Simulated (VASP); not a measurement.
# Sc8H in VASP: notebook

The runs below take Sc8H through single point, with LDA.

All numbers are computed with VASP 6.6.1; they aren't measurements. Logs are shortened: lines on timing, memory, paths and dates and some standing lists are left out, and cuts for length are marked.

### Step 1. The cell of the first run

The cell holds a slab with vacuum, 9 atoms: a = 6.459 Å, b = 4.985 Å, c = 19.026 Å, α = 90.00°, β = 90.00°, γ = 90.00°.

### Step 2. Single point, LDA

Contents of INCAR:

```
SYSTEM = Sc8H
ALGO     = Normal         ! electronic algorithm
DIPOL    = 0.5 0.5 0.316
EDIFF    = 1E-7           ! SCF threshold, eV
ENCUT    = 520            ! plane-wave cutoff, eV
GGA      = CA             ! functional
IDIPOL   = 3            
ISIF     = 2              ! what is computed and relaxed
ISMEAR   = 0              ! smearing method
LASPH    = .TRUE.         ! aspherical terms in the spheres
LCHARG   = .FALSE.        ! write CHGCAR
LDIPOL   = .TRUE.       
LREAL    = .FALSE.        ! projectors in reciprocal space
LWAVE    = .FALSE.        ! write WAVECAR
NBANDS   = 54             ! bands
NELM     = 60             ! most SCF steps
PREC     = Accurate       ! precision mode
SIGMA    = 0.1            ! smearing width, eV
```

Contents of KPOINTS:

```
k-points
0
G
  4 6 1
  0 0 0
```

Contents of POSCAR:

```
Sc8H
1.0
    6.4591689165      0.0000000000      0.0000000000
    0.0000000000      4.9849552023      0.0000000000
    0.0000000000      0.0000000000     19.0264987477
Sc H
8 1
Direct
    0.0000000000      0.7500000000      0.2102331098
    0.5000000000      0.7500000000      0.2102331098
    0.2500000000      0.2500000000      0.2592332301
    0.7500000000      0.2500000000      0.2592332301
    0.2500000000      0.7500000000      0.3431453096
    0.7500000000      0.7500000000      0.3431453096
    0.0000000000      0.2500000000      0.3955798094
    0.5000000000      0.2500000000      0.3955798094
    0.1250000000      0.6250000000      0.4319840796
```

Potentials or basis: VASP PAW LDA potentials, release 64 (Sc_sv, H).

Command:

```sh
$ cat potpaw_LDA.64/Sc_sv/POTCAR potpaw_LDA.64/H/POTCAR > POTCAR
$ mpirun -np 1 vasp_std > vasp.out
```

OUTCAR:

```text
SYSTEM = Sc8H
   EDIFF = 1E-7
   ENCUT = 520
   GGA = CA
   ISIF = 2
   ISMEAR = 0
   LASPH = .TRUE.
   LREAL = .FALSE.
   NELM = 60
   PREC = Accurate

 ion  position               nearest neighbor table
   1  0.000  0.750  0.210-   5 3.00   6 3.00   3 3.11   4 3.11   3 3.11   4 3.11   2 3.23   2 3.23

   2  0.500  0.750  0.210-   5 3.00   6 3.00   3 3.11   4 3.11   3 3.11   4 3.11   1 3.23   1 3.23

   3  0.250  0.250  0.259-   5 2.96   5 2.96   8 3.06   7 3.06   1 3.11   1 3.11   2 3.11   2 3.11
                             4 3.23   4 3.23
   4  0.750  0.250  0.259-   6 2.96   6 2.96   8 3.06   7 3.06   1 3.11   1 3.11   2 3.11   2 3.11
                             3 3.23   3 3.23
   5  0.250  0.750  0.343-   9 1.97   3 2.96   3 2.96   2 3.00   1 3.00   7 3.13   8 3.13   7 3.13
                             8 3.13   6 3.23   6 3.23
   6  0.750  0.750  0.343-   4 2.96   4 2.96   1 3.00   2 3.00   8 3.13   7 3.13   7 3.13   8 3.13
                             5 3.23   5 3.23
   7  0.000  0.250  0.396-   9 2.15   4 3.06   3 3.06   6 3.13   5 3.13   5 3.13   6 3.13   8 3.23
                             8 3.23
   8  0.500  0.250  0.396-   3 3.06   4 3.06   5 3.13   6 3.13   5 3.13   6 3.13   7 3.23   7 3.23

   9  0.125  0.625  0.432-   5 1.97   7 2.15

  LATTYP: Found a simple orthorhombic cell.
 ALAT       =     4.9849552023
 B/A-ratio  =     1.2957325902
 C/A-ratio  =     3.8167842991

  Lattice vectors:

 A1 = (   0.0000000000,  -4.9849552023,   0.0000000000)
 A2 = (   6.4591689165,   0.0000000000,   0.0000000000)
 A3 = (   0.0000000000,   0.0000000000,  19.0264987477)

Analysis of symmetry for initial positions (statically):
=====================================================================
 Subroutine PRICEL returns:
 Original cell was already a primitive cell.

 Routine SETGRP: Setting up the symmetry group for a
 simple orthorhombic supercell.

 Subroutine GETGRP returns: Found  1 space group operations
 (whereof  1 operations were pure point group operations)
 out of a pool of  8 trial point group operations.

The static configuration has the point symmetry C_1 .

Analysis of symmetry for dynamics (positions and initial velocities):
=====================================================================
 Subroutine PRICEL returns:
 Original cell was already a primitive cell.

 Routine SETGRP: Setting up the symmetry group for a
 simple orthorhombic supercell.

 Subroutine GETGRP returns: Found  1 space group operations
 (whereof  1 operations were pure point group operations)
 out of a pool of  8 trial point group operations.

The dynamic configuration has the point symmetry C_1 .

 Subroutine INISYM returns: Found  1 space group operations
 (whereof  1 operations are pure point group operations),
 and found     1 'primitive' translations

----------------------------------------------------------------------------------------

                                     Primitive cell

  volume of cell :     612.6279

  direct lattice vectors                    reciprocal lattice vectors
     6.459168917  0.000000000  0.000000000     0.154818679  0.000000000  0.000000000
     0.000000000  4.984955202  0.000000000     0.000000000  0.200603608  0.000000000
     0.000000000  0.000000000 19.026498748     0.000000000  0.000000000  0.052558277

  length of vectors
     6.459168917  4.984955202 19.026498748     0.154818679  0.200603608  0.052558277

  position of ions in fractional coordinates (direct lattice)
     0.000000000  0.750000000  0.210233110
     0.500000000  0.750000000  0.210233110
     0.250000000  0.250000000  0.259233230
     0.750000000  0.250000000  0.259233230
     0.250000000  0.750000000  0.343145310
     0.750000000  0.750000000  0.343145310
     0.000000000  0.250000000  0.395579809
     0.500000000  0.250000000  0.395579809
     0.125000000  0.625000000  0.431984080

  ion indices of the primitive-cell ions
   primitive index   ion index
                 1           1
                 2           2
                 3           3
                 4           4
                 5           5
                 6           6
                 7           7
                 8           8
                 9           9

----------------------------------------------------------------------------------------

 KPOINTS: k-points

Automatic generation of k-mesh.
 Grid dimensions read from file:
 generate k-points for:    4    6    1

 Generating k-lattice:

  Cartesian coordinates                     Fractional coordinates (reciprocal lattice)
     0.038704670  0.000000000  0.000000000     0.250000000  0.000000000  0.000000000
     0.000000000  0.033433935  0.000000000     0.000000000  0.166666667  0.000000000
     0.000000000  0.000000000  0.052558277     0.000000000  0.000000000  1.000000000

  Length of vectors
     0.038704670  0.033433935  0.052558277

  Shift w.r.t. Gamma in fractional coordinates (k-lattice)
     0.000000000  0.000000000  0.000000000

 Subroutine IBZKPT returns following result:
 ===========================================

 Found     14 irreducible k-points:

 Following reciprocal coordinates:
            Coordinates               Weight
  0.000000  0.000000  0.000000      1.000000
  0.250000  0.000000  0.000000      2.000000
  0.500000  0.000000  0.000000      1.000000
  0.000000  0.166667  0.000000      2.000000
  0.250000  0.166667  0.000000      2.000000
 -0.250000  0.166667  0.000000      2.000000
  0.500000  0.166667  0.000000      2.000000
  0.000000  0.333333  0.000000      2.000000
  0.250000  0.333333  0.000000      2.000000
 -0.250000  0.333333  0.000000      2.000000
  0.500000  0.333333  0.000000      2.000000
  0.000000  0.500000  0.000000      1.000000
  0.250000  0.500000  0.000000      2.000000
  0.500000  0.500000  0.000000      1.000000
   k-points           NKPTS =     14   k-points in BZ     NKDIM =     14   number of bands    NBANDS=     54
   number of dos      NEDOS =    301   number of ions     NIONS =      9
   total plane-waves  NPLWV = 276480
   dimension x,y,z NGX =    48 NGY =   40 NGZ =  144
   dimension x,y,z NGXF=    96 NGYF=   80 NGZF=  288
   ions per type =               8   1
   NGX,Y,Z   is equivalent  to a cutoff of  12.35, 13.34, 12.58 a.u.
   NGXF,Y,Z  is equivalent  to a cutoff of  24.71, 26.68, 25.16 a.u.
 SYSTEM =  Sc8H
   PREC   = accura    normal or accurate (medium, high low for compatibility)
   ISTART =      0    job   : 0-new  1-cont  2-samecut
   ICHARG =      2    charge: 1-file 2-atom 10-const
   ISPIN  =      1    spin polarized calculation?
   LNONCOLLINEAR =      F non collinear calculations
   LSORBIT =      F    spin-orbit coupling
   LASPH  =      T    aspherical Exc in radial PAW
   ENCUT  =  520.0 eV  38.22 Ry    6.18 a.u.  12.01  9.27 35.38*2*pi/ulx,y,z
   NELM   =     60;   NELMIN=  2; NELMDL= -5     # of ELM steps
   EDIFF  = 0.1E-06   stopping-criterion for ELM
   LREAL  =      F    real-space projection
   EDIFFG = 0.1E-05   stopping-criterion for IOM
   NSW    =      0    number of steps for IOM
   IBRION =     -1    ionic relax: 0-MD 1-quasi-New 2-CG
   NFREE  =      0    steps in history (QN), initial steepest desc. (CG)
   ISIF   =      2    stress and relaxation
   ISYM   =      2    0-nonsym 1-usesym 2-fastsym
   POTIM  = 0.5000    time-step for ionic-motion
   TEBEG  =    0.0;   TEEND  =   0.0 temperature during run
   PSTRESS=    0.0 pullay stress
   NELECT =      89.0000    total number of electrons
   NUPDOWN=      -1.0000    fix difference up-down
   EMIN   =  10.00;   EMAX   =-10.00  energy-range for DOS
   EFERMI =   0.00;   METHOD = LEGACY
   ISMEAR =     0;   SIGMA  =   0.10  broadening in eV -4-tet -1-fermi 0-gaus
   EFERMI_NEDOS =   21; number of points for ismear=-14 and -15
   IALGO  =     38    algorithm
   IMIX   =      4    mixing-type and parameters
     AMIX     =   0.40;   BMIX     =  1.00
     AMIX_MAG =   1.60;   BMIX_MAG =  1.00
  volume/ion in A,a.u.               =      68.07       459.36
  Fermi-wavevector in a.u.,A,eV,Ry     =   0.860609  1.626315 10.077127  0.740648
  Thomas-Fermi vector in A             =   1.978139
   LORBIT       =      0    0 simple, 1 ext, 2 COOP (PROOUT), +10 PAW based schemes
   GGA     = CA    functional components
   LHFCALC =     F    Hartree Fock is set to
   AEXX    =    0.0000 exact exchange contribution
   IVDW    =     0    specifies the selected vdW correction
   LEPSILON=     F    determine dielectric tensor
   LRPA    =     F    only Hartree local field effects (RPA)
 non-spin polarized calculation
 Gauss-broadening in eV      SIGMA  =   0.10
  energy-cutoff  :      520.00
  volume of cell :      612.63
 maximum number of plane-waves:     16576
   NGX = 25   NGY = 19   NGZ = 71

 dipolmoment           0.000000      0.000000      0.007246 electrons x Angstroem

 number of electron      89.0000015 magnetization

 dipolmoment           0.000000      0.000000     -0.037168 electrons x Angstroem

 Free energy of the ion-electron system (eV)
  ---------------------------------------------------
  ext. energy  EPLUGINS =         0.00000000
  ---------------------------------------------------
  free energy    TOTEN  =       -52.59871501 eV

  energy without entropy =      -52.54538596  energy(sigma->0) =      -52.57205049

 E-fermi :  -1.1464     XC(G=0):  -4.1534

 val. band max:       -1.1587042478   @ k =   0.0000   0.3333   0.0000
 cond. band min:      -1.1223504617   @ k =   0.0000   0.3333   0.0000
 fundamental gap:      0.0363537861
 Fermi energy:        -1.1464054812

 k-point     1 :       0.0000    0.0000    0.0000
  band No.  band energies     occupation
      1     -50.2767      2.00000
      2     -50.2109      2.00000
      3     -50.1559      2.00000
      4     -50.1251      2.00000
      5     -49.7255      2.00000
      6     -49.6529      2.00000
[... 46 lines left out ...]
     53       0.1128      0.00000
     54       0.1435      0.00000
[... 739 lines left out ...]
     53      -0.2446      0.00000
     54      -0.2091      0.00000

------------------------ aborting loop because EDIFF is reached ----------------------------------------

 vacuum level on the upper side and lower side of the slab       (xc-potential included)        -0.224        -0.049

  FORCE on cell =-STRESS in cart. coord.  units (eV):
  Direction    XX          YY          ZZ          XY          YZ          ZX
  --------------------------------------------------------------------------------------
  -------------------------------------------------------------------------------------
  Total       -0.9977481     -3.4654005      1.0339494      0.2962335     -0.0438394     -0.5309165
  in kB       -2.6093642     -9.0629009      2.7040399      0.7747258     -0.1146512     -1.3884814
  external PRESSURE =      -2.9894084 kB  Pullay stress =       0.0000000 kB

 VOLUME and BASIS-vectors are now :
 -----------------------------------------------------------------------------
  energy-cutoff  :      520.00
  volume of cell :      612.63
      direct lattice vectors                 reciprocal lattice vectors
     6.459168917  0.000000000  0.000000000     0.154818679  0.000000000  0.000000000
     0.000000000  4.984955202  0.000000000     0.000000000  0.200603608  0.000000000
     0.000000000  0.000000000 19.026498748     0.000000000  0.000000000  0.052558277

 POSITION                                       TOTAL-FORCE (eV/Angst)
 -----------------------------------------------------------------------------------
      0.00000      3.73872      4.00000        -0.041799     -0.015319     -0.245313
      3.22958      3.73872      4.00000         0.061204     -0.014560     -0.395042
      1.61479      1.24624      4.93230        -0.028134      0.039313      0.171232
      4.84438      1.24624      4.93230        -0.015247      0.039849      0.253394
      1.61479      3.73872      6.52885         0.205674     -0.175522     -0.004575
      4.84438      3.73872      6.52885         0.084110     -0.105680      0.054703
      0.00000      1.24624      7.52650         0.326053      0.435939      0.107903
      3.22958      1.24624      7.52650        -0.178720      0.120003      0.042259
      0.80740      3.11560      8.21914        -0.413141     -0.324022      0.015440
 -----------------------------------------------------------------------------------
    total drift:                                0.000007      0.000005      0.000415

  FREE ENERGIE OF THE ION-ELECTRON SYSTEM (eV)
  ---------------------------------------------------
  free  energy   TOTEN  =       -52.5987150122 eV

  energy  without entropy=      -52.5453859598  energy(sigma->0) =      -52.57205049

 vacuum level on the upper side and lower side of the slab         2.164         2.342
```

Run time: 12 min. Hardware: 1 thread of Intel Xeon 6975P-C (Granite Rapids), shared host; peak memory 0.66 GiB.

What came out:

* Free energy: -52.5987 eV
* Largest force: 0.555 eV/Å
* Band gap on the k mesh: zero (an odd number of electrons rules out a gap without spin polarisation)

Forces in eV/Å, atoms in the order of the input:
```
Sc  -0.042 -0.015 -0.245
Sc   0.061 -0.015 -0.395
Sc  -0.028  0.039  0.171
Sc  -0.015  0.040  0.253
Sc   0.206 -0.176 -0.005
Sc   0.084 -0.106  0.055
Sc   0.326  0.436  0.108
Sc  -0.179  0.120  0.042
H   -0.413 -0.324  0.015
```

### Step 3. Single point, LDA

Contents of INCAR:

```
SYSTEM = Sc8H
  PREC = Accurate
  ENCUT = 520
  EDIFF = 1E-7
  ISMEAR = 0
  SIGMA = 0.1
  LREAL = .FALSE.
  LASPH = .TRUE.
  NELM = 80
  ALGO = Normal
  ISIF = 2
  LWAVE = .FALSE.
  LCHARG = .FALSE.
  LDIPOL = .TRUE.
  IDIPOL = 3
  DIPOL = 0.5 0.5 0.316
  GGA = CA
  NBANDS = 54
```

Contents of KPOINTS:

```
Automatic mesh
0
G
  4 6 1
  0 0 0
```

POSCAR, as its differences from that of step 2:

```diff
@@ -16,2 +16,2 @@
     0.5000000000      0.2500000000      0.3955798094
-    0.1250000000      0.6250000000      0.4319840796
+    0.1875000000      0.5000000000      0.4303753359
```

Potentials or basis: VASP PAW LDA potentials, release 64 (Sc_sv, H).

Command:

```sh
$ cat potpaw_LDA.64/Sc_sv/POTCAR potpaw_LDA.64/H/POTCAR > POTCAR
$ mpirun -np 1 vasp_std > vasp.out
```

It took 13 min on 1 thread of Intel Xeon 6975P-C (Granite Rapids), shared host; peak memory 0.66 GiB.

It converged, with:

```
Free energy            : -52.7052 eV
Largest force          : 1.074 eV/Å
Band gap on the k mesh : zero (an odd number of electrons rules out a gap without spin polarisation)
```

Forces in eV/Å, atoms in the order of the input:
```
Sc  -0.082 -0.043 -0.296
Sc   0.098 -0.044 -0.347
Sc   0.012  0.020  0.041
Sc  -0.039  0.078  0.137
Sc  -0.025 -0.413  0.559
Sc  -0.060 -0.034 -0.091
Sc  -0.099 -0.392 -0.201
Sc  -0.758  0.331  0.192
H    0.953  0.497  0.007
```

Levels at points of the mesh, in eV from the Fermi level:
| k point | band 41 | band 42 | band 43 | band 44 | band 45 | band 46 | band 47 | band 48 |
| --- | --- | --- | --- | --- | --- | --- | --- | --- |
| (0.00, 0.00, 0.00) | -0.65 | -0.58 | -0.38 | -0.35 | -0.19 | -0.03 | 0.21 | 0.32 |
| (0.50, 0.00, 0.00) | -0.63 | -0.50 | -0.43 | -0.23 | -0.06 | 0.29 | 0.35 | 0.39 |
| (0.00, 0.50, 0.00) | -0.72 | -0.22 | -0.05 | -0.03 | 0.26 | 0.52 | 0.54 | 0.59 |
| (0.50, 0.50, 0.00) | -0.53 | -0.28 | -0.25 | -0.24 | 0.25 | 0.54 | 0.56 | 0.56 |

The gap in the log of VASP goes by the Fermi energy; the results here count the filled bands.